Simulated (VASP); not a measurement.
Runs of VASP 6.6.1 on BN. The structure is that of space group P6_3/mmc (No. 194), or close to it. The cells are those of the table. 

```csv
cell,gap on the mesh (eV),pressure (GPa)
"a = 2.583, b = 2.583, c = 7.893 Å, angles 90.0, 90.0, 120.0°, 4 atoms",4.35,-14.7
"a = 2.547, b = 2.547, c = 8.120 Å, angles 90.0, 90.0, 120.0°, 4 atoms",(b),-7.5
"a = 2.302, b = 2.302, c = 9.938 Å, angles 90.0, 90.0, 120.0°, 4 atoms",3.73,(a)
"a = 2.364, b = 2.364, c = 9.422 Å, angles 90.0, 90.0, 120.0°, 4 atoms",(c),39.5
```

Alike in all rows: task single point; level PBE; potentials or basis VASP PAW PBE potentials, release 64 (B, N); no spin polarisation; k mesh 12 × 12 × 4; cutoff (eV) 600; smearing gaussian 0.05 eV.

**Question.** Fill in the values left out.

**Answer.** (a) 60.3; (b) 4.47; (c) 3.95.

Caveats: this functional lacks dispersion, which binds layers or chains, so the pressure and a relaxed spacing across them are unreliable; the stress differs along the axes, from -22 to 0 GPa (at least some runs); the stress differs along the axes, from -11 to -0 GPa (at least some runs); the stress differs along the axes, from -0 to 91 GPa (at least some runs); the stress differs along the axes, from -0 to 59 GPa (at least some runs).

A k mesh can miss the band edges.

Run times: 4 timed runs behind this (PBE single point; inputs of 4 atoms) needed 34 to 62 s of wall time each, on one MPI rank of Intel Xeon 8481C. Launch command: `mpirun -np 1 vasp_std > vasp.out`. The hosts were shared, so the times are rough.
